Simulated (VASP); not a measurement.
# Rb3Sc2N3 (R32) in VASP: further runs

Runs on Rb3Sc2N3. Level: PBE. Tasks: single point.

Everything below comes from runs of VASP 6.6.1. Logs are shortened: lines on timing, memory, paths and dates and some standing lists are left out, and cuts for length are marked.

## (1) The cell of the first run

It takes space group R32 (No. 155, trigonal). Conventional cell: a = 8.203 Å, b = 8.203 Å, c = 11.026 Å, α = 90.00°, β = 90.00°, γ = 120.00°. Rb (site symmetry 2) has 6 N at 3.03 to 3.99 Å and 2 Sc at 3.20 Å and 4 Rb at 3.51 to 3.87 Å within 4.0 Å. Sc (site symmetry 3) has 3 N at 2.05 Å and 1 Sc at 2.48 Å within 2.7 Å. N (site symmetry 2) has 2 Sc at 2.05 Å within 2.7 Å.

The cell was generated, and may not be a known phase.

## (2) Single point, PBE

The input, INCAR:

```
SYSTEM = Rb3Sc2N3
  PREC = Accurate
  ENCUT = 600
  EDIFF = 1E-6
  ISMEAR = 0
  SIGMA = 0.15
  LREAL = .FALSE.
  LASPH = .TRUE.
  NELM = 120
  ALGO = Normal
  ISIF = 2
  LWAVE = .FALSE.
  LCHARG = .FALSE.
  GGA = PE
  NBANDS = 42
  GGA_COMPAT = .FALSE.
```

The input, KPOINTS:

```
Automatic mesh
0
G
  2 2 2
  0 0 0
```

The input, POSCAR:

```
Rb3Sc2N3
1.0
    4.1017103021      2.3681235471      3.6752132514
   -4.1017103021      2.3681235471      3.6752132514
    0.0000000000     -4.7362470942      3.6752132514
Rb Sc N
3 2 3
Direct
    0.2473790786      0.0000000000      0.7526209214
    0.7526209214      0.2473790786      0.0000000000
    0.0000000000      0.7526209214      0.2473790786
    0.6125571238      0.6125571238      0.6125571238
    0.3874428762      0.3874428762      0.3874428762
    0.3010096524      0.5000000000      0.6989903476
    0.6989903476      0.3010096524      0.5000000000
    0.5000000000      0.6989903476      0.3010096524
```

Potentials or basis: VASP PAW PBE potentials, release 64 (Rb_sv, Sc_sv, N).

Launch:

```
$ cat potpaw_PBE.64/Rb_sv/POTCAR potpaw_PBE.64/Sc_sv/POTCAR potpaw_PBE.64/N/POTCAR > POTCAR
$ mpirun -np 1 vasp_std > vasp.out
```

OUTCAR:

```text
SYSTEM = Rb3Sc2N3
   PREC = Accurate
   ENCUT = 600
   EDIFF = 1E-6
   ISMEAR = 0
   LREAL = .FALSE.
   LASPH = .TRUE.
   NELM = 120
   ISIF = 2
   GGA = PE

 ion  position               nearest neighbor table
   1  0.247  0.000  0.753-   6 3.03   6 3.03   4 3.20   5 3.20   2 3.51   3 3.51   8 3.55   7 3.55
                             2 3.87   3 3.87   5 4.40   4 4.40   2 5.45   3 5.45   3 5.45   2 5.45
   2  0.753  0.247  0.000-   7 3.03   7 3.03   4 3.20   5 3.20   1 3.51   3 3.51   8 3.55   6 3.55
                             3 3.87   1 3.87   4 4.40   5 4.40   3 5.45   1 5.45   1 5.45   3 5.45
   3  0.000  0.753  0.247-   8 3.03   8 3.03   5 3.20   4 3.20   2 3.51   1 3.51   6 3.55   7 3.55
                             2 3.87   1 3.87   4 4.40   5 4.40   2 5.45   1 5.45   1 5.45   2 5.45
   4  0.613  0.613  0.613-   7 2.05   6 2.05   8 2.05   5 2.48   1 3.20   2 3.20   3 3.20   3 4.40
                             2 4.40   1 4.40
   5  0.387  0.387  0.387-   7 2.05   6 2.05   8 2.05   4 2.48   3 3.20   2 3.20   1 3.20   1 4.40
                             2 4.40   3 4.40
   6  0.301  0.500  0.699-   4 2.05   5 2.05   1 3.03   1 3.03   2 3.55   3 3.55
   7  0.699  0.301  0.500-   4 2.05   5 2.05   2 3.03   2 3.03   3 3.55   1 3.55
   8  0.500  0.699  0.301-   4 2.05   5 2.05   3 3.03   3 3.03   2 3.55   1 3.55

  LATTYP: Found a trigonal (rhomboedric) cell.
 ALAT       =     5.9949336093
 COS(alpha) =     0.0637513447

  Lattice vectors:

 A1 = (   4.1017103021,   2.3681235471,   3.6752132514)
 A2 = (  -4.1017103021,   2.3681235471,   3.6752132514)
 A3 = (   0.0000000000,  -4.7362470942,   3.6752132514)

Analysis of symmetry for initial positions (statically):
=====================================================================
 Subroutine PRICEL returns:
 Original cell was already a primitive cell.

 Routine SETGRP: Setting up the symmetry group for a
 trigonal (rhombohedral) supercell.

 Subroutine GETGRP returns: Found  6 space group operations
 (whereof  6 operations were pure point group operations)
 out of a pool of 12 trial point group operations.

The static configuration has the point symmetry D_3 .

Analysis of symmetry for dynamics (positions and initial velocities):
=====================================================================
 Subroutine PRICEL returns:
 Original cell was already a primitive cell.

 Routine SETGRP: Setting up the symmetry group for a
 trigonal (rhombohedral) supercell.

[... 99 lines left out ...]
   IBRION =     -1    ionic relax: 0-MD 1-quasi-New 2-CG
   NFREE  =      0    steps in history (QN), initial steepest desc. (CG)
   ISIF   =      2    stress and relaxation
   ISYM   =      2    0-nonsym 1-usesym 2-fastsym
   POTIM  = 0.5000    time-step for ionic-motion
   TEBEG  =    0.0;   TEEND  =   0.0 temperature during run
   PSTRESS=    0.0 pullay stress
   NELECT =      64.0000    total number of electrons
   NUPDOWN=      -1.0000    fix difference up-down
   EMIN   =  10.00;   EMAX   =-10.00  energy-range for DOS
   EFERMI =   0.00;   METHOD = LEGACY
   ISMEAR =     0;   SIGMA  =   0.15  broadening in eV -4-tet -1-fermi 0-gaus
   EFERMI_NEDOS =   21; number of points for ismear=-14 and -15
   IALGO  =     38    algorithm
   IMIX   =      4    mixing-type and parameters
     AMIX     =   0.40;   BMIX     =  1.00
     AMIX_MAG =   1.60;   BMIX_MAG =  1.00
  volume/ion in A,a.u.               =      26.77       180.68
  Fermi-wavevector in a.u.,A,eV,Ry     =   1.094461  2.068232 16.297681  1.197846
  Thomas-Fermi vector in A             =   2.230767
   LORBIT       =      0    0 simple, 1 ext, 2 COOP (PROOUT), +10 PAW based schemes
   GGA     = PE    functional components
   LHFCALC =     F    Hartree Fock is set to
   AEXX    =    0.0000 exact exchange contribution
   IVDW    =     0    specifies the selected vdW correction
   LEPSILON=     F    determine dielectric tensor
   LRPA    =     F    only Hartree local field effects (RPA)
 non-spin polarized calculation
 Gauss-broadening in eV      SIGMA  =   0.15
  energy-cutoff  :      600.00
  volume of cell :      214.19
 maximum number of plane-waves:      7166
 NGX is ok and might be reduce to    48

 number of electron      64.0000005 magnetization

 Free energy of the ion-electron system (eV)
  ---------------------------------------------------
  ext. energy  EPLUGINS =         0.00000000
  ---------------------------------------------------
  free energy    TOTEN  =       -39.06619576 eV

  energy without entropy =      -39.02881452  energy(sigma->0) =      -39.04750514

 E-fermi :   2.0429     XC(G=0):  -8.0988

 val. band max:        1.9910192761   @ k =   0.5000   0.0000   0.0000
 cond. band min:       2.2744941660   @ k =   0.5000   0.0000   0.0000
 fundamental gap:      0.2834748899
 Fermi energy:         2.0429398523

 k-point     1 :       0.0000    0.0000    0.0000
  band No.  band energies     occupation
      1     -46.6523      2.00000
      2     -46.4548      2.00000
      3     -26.5342      2.00000
      4     -26.4291      2.00000
      5     -26.4291      2.00000
      6     -26.0758      2.00000
[... 169 lines left out ...]
     41       5.2489      0.00000
     42       5.2496      0.00000

------------------------ aborting loop because EDIFF is reached ----------------------------------------

  FORCE on cell =-STRESS in cart. coord.  units (eV):
  Direction    XX          YY          ZZ          XY          YZ          ZX
  --------------------------------------------------------------------------------------
  -------------------------------------------------------------------------------------
  Total        0.2607812      0.2607812      0.8276723      0.0000000      0.0000000      0.0000000
  in kB        1.9506698      1.9506698      6.1910723      0.0000000      0.0000000      0.0000000
  external PRESSURE =       3.3641373 kB  Pullay stress =       0.0000000 kB

 VOLUME and BASIS-vectors are now :
 -----------------------------------------------------------------------------
  energy-cutoff  :      600.00
  volume of cell :      214.19
      direct lattice vectors                 reciprocal lattice vectors
     4.101710302  2.368123547  3.675213251     0.121900369  0.070379211  0.090697685
    -4.101710302  2.368123547  3.675213251    -0.121900369  0.070379211  0.090697685
     0.000000000 -4.736247094  3.675213251     0.000000000 -0.140758422  0.090697685

 POSITION                                       TOTAL-FORCE (eV/Angst)
 -----------------------------------------------------------------------------------
      1.01468     -2.97877      3.67521         0.003978      0.006889      0.000000
      2.07236      2.36812      3.67521        -0.007955     -0.000000      0.000000
     -3.08703      0.61065      3.67521         0.003978     -0.006889      0.000000
      0.00000      0.00000      6.75383        -0.000000     -0.000000      0.189606
      0.00000      0.00000      4.27181        -0.000000     -0.000000     -0.189606
     -0.81620     -1.41370      5.51282        -0.039785     -0.068909      0.000000
      1.63240      0.00000      5.51282         0.079570     -0.000000     -0.000000
     -0.81620      1.41370      5.51282        -0.039785      0.068909      0.000000
 -----------------------------------------------------------------------------------
    total drift:                               -0.000000      0.000000     -0.000000

  FREE ENERGIE OF THE ION-ELECTRON SYSTEM (eV)
  ---------------------------------------------------
  free  energy   TOTEN  =       -39.0661957578 eV

  energy  without entropy=      -39.0288145241  energy(sigma->0) =      -39.04750514
```

OSZICAR:

```text
N       E                     dE             d eps       ncg     rms          rms(c)
DAV:   1     0.997643660449E+03    0.99764E+03   -0.29479E+04   336   0.158E+03
DAV:   2     0.101549330000E+03   -0.89609E+03   -0.87645E+03   400   0.483E+02
DAV:   3    -0.466675062725E+02   -0.14822E+03   -0.13720E+03   546   0.185E+02
DAV:   4    -0.595961040040E+02   -0.12929E+02   -0.12839E+02   576   0.570E+01
DAV:   5    -0.599076049847E+02   -0.31150E+00   -0.31104E+00   544   0.108E+01    0.269E+01
DAV:   6    -0.434307932951E+02    0.16477E+02   -0.14129E+02   608   0.581E+01    0.191E+01
DAV:   7    -0.401799215568E+02    0.32509E+01   -0.42623E+01   600   0.423E+01    0.963E+00
DAV:   8    -0.392649715745E+02    0.91495E+00   -0.25595E+00   488   0.921E+00    0.467E+00
DAV:   9    -0.390924932929E+02    0.17248E+00   -0.11032E+00   544   0.671E+00    0.197E+00
DAV:  10    -0.390844495362E+02    0.80438E-02   -0.48648E-01   608   0.337E+00    0.891E-01
DAV:  11    -0.390650700049E+02    0.19380E-01   -0.87277E-02   568   0.133E+00    0.362E-01
DAV:  12    -0.390665879100E+02   -0.15179E-02   -0.10877E-02   536   0.543E-01    0.162E-01
DAV:  13    -0.390661510992E+02    0.43681E-03   -0.21398E-03   536   0.242E-01    0.349E-02
DAV:  14    -0.390662091067E+02   -0.58007E-04   -0.26581E-04   536   0.758E-02    0.324E-02
DAV:  15    -0.390661975187E+02    0.11588E-04   -0.16909E-04   560   0.592E-02    0.133E-02
DAV:  16    -0.390661961927E+02    0.13260E-05   -0.28701E-05   496   0.284E-02    0.566E-03
DAV:  17    -0.390661957578E+02    0.43493E-06   -0.21933E-06   320   0.982E-03
   1 F= -.39066196E+02 E0= -.39047505E+02  d E =-.373812E-01
```

Run time: 2.3 min. Hardware: 1 thread of Intel Xeon (Emerald Rapids), shared host; peak memory 0.33 GiB.

What came out:

| Property | Result |
| --- | --- |
| Free energy | -39.0662 eV |
| Pressure | 0.3 GPa |
| Largest force | 0.190 eV/Å |
| Band gap on the k mesh | zero (bands 32 and 33 overlap by 0.26 eV) |

Forces in eV/Å, atoms in the order of the input:
```
Rb   0.004  0.007  0.000
Rb  -0.008  0.000  0.000
Rb   0.004 -0.007  0.000
Sc   0.000  0.000  0.190
Sc   0.000  0.000 -0.190
N   -0.040 -0.069  0.000
N    0.080  0.000  0.000
N   -0.040  0.069  0.000
```

Stress tensor (GPa, compression positive):
```
0.20 0.00 0.00
0.00 0.20 0.00
0.00 0.00 0.62
```

Caveat: the k points lie up to 0.53 Å⁻¹ apart; semilocal functionals underestimate gaps, and a narrow one can read as zero.

## (3) Single point, PBE

This run uses another cell than the first one, of 25.87 Å³/atom.

The input, INCAR:

```
SYSTEM = Rb3Sc2N3
ALGO = Normal ; EDIFF = 1E-6
ENCUT = 600 ; GGA = PE
GGA_COMPAT = .False. ; ISIF = 2
ISMEAR = 0 ; LASPH = .True.
LCHARG = .False. ; LREAL = .False.
LWAVE = .False. ; NBANDS = 42
NELM = 120 ; PREC = Accurate
SIGMA = 0.15
```

The input, KPOINTS:

```
k-points
0
Gamma
  2 2 2
  0 0 0
```

The input, POSCAR:

```
Rb3Sc2N3
1.0
    4.0496621849      2.3380735508      3.6430857549
   -4.0496621849      2.3380735508      3.6430857549
    0.0000000000     -4.6761471070      3.6430857514
Rb Sc N
3 2 3
Direct
    0.2537655981      0.7462344019      0.5000000000
    0.7462344019      0.5000000000      0.2537655981
    0.5000000000      0.2537655981      0.7462344019
    0.8861374278      0.8861374278      0.8861374278
    0.1138625722      0.1138625722      0.1138625722
    0.2013567514      0.7986432486      0.0000000000
    0.7986432486      0.0000000000      0.2013567514
    0.0000000000      0.2013567514      0.7986432486
```

Potentials or basis: VASP PAW PBE potentials, release 64 (Rb_sv, Sc_sv, N).

Launch:

```
$ cat potpaw_PBE.64/Rb_sv/POTCAR potpaw_PBE.64/Sc_sv/POTCAR potpaw_PBE.64/N/POTCAR > POTCAR
$ mpirun -np 1 vasp_std > vasp.out
```

It took 91 s on 1 thread of Intel Xeon 8481C, shared host; peak memory 0.33 GiB.

The run converged. Its results:

```
Free energy            : -39.0501 eV
Pressure               : 0.7 GPa
Largest force          : 0.110 eV/Å
Band gap on the k mesh : zero (bands 32 and 33 overlap by 0.27 eV)
```

Forces on the atoms (eV/Å):
```
Rb   0.008  0.000  0.000
Rb  -0.004 -0.007  0.000
Rb  -0.004  0.007  0.000
Sc   0.000  0.000 -0.090
Sc   0.000  0.000  0.090
N    0.110  0.000  0.000
N   -0.055 -0.096  0.000
N   -0.055  0.096  0.000
```

Levels at points of the mesh, in eV from the Fermi level:
```tsv
k point	band 29	band 30	band 31	band 32	band 33	band 34	band 35	band 36
(0.00, 0.00, 0.00)	-1.47	-1.13	-1.13	-0.78	-0.33	1.06	1.82	2.07
(0.50, 0.00, 0.00)	-1.40	-1.31	-1.07	-0.05	0.29	0.60	1.88	1.99
(0.50, 0.50, 0.00)	-1.57	-1.32	-1.13	-0.20	0.86	0.96	1.43	1.63
(0.50, 0.50, 0.50)	-1.56	-1.36	-1.36	-0.56	1.38	1.54	1.98	1.99
```

Caveat: the k points lie up to 0.53 Å⁻¹ apart; semilocal functionals underestimate gaps, and a narrow one can read as zero.

The gap in the log of VASP goes by the Fermi energy; the results here count the filled bands.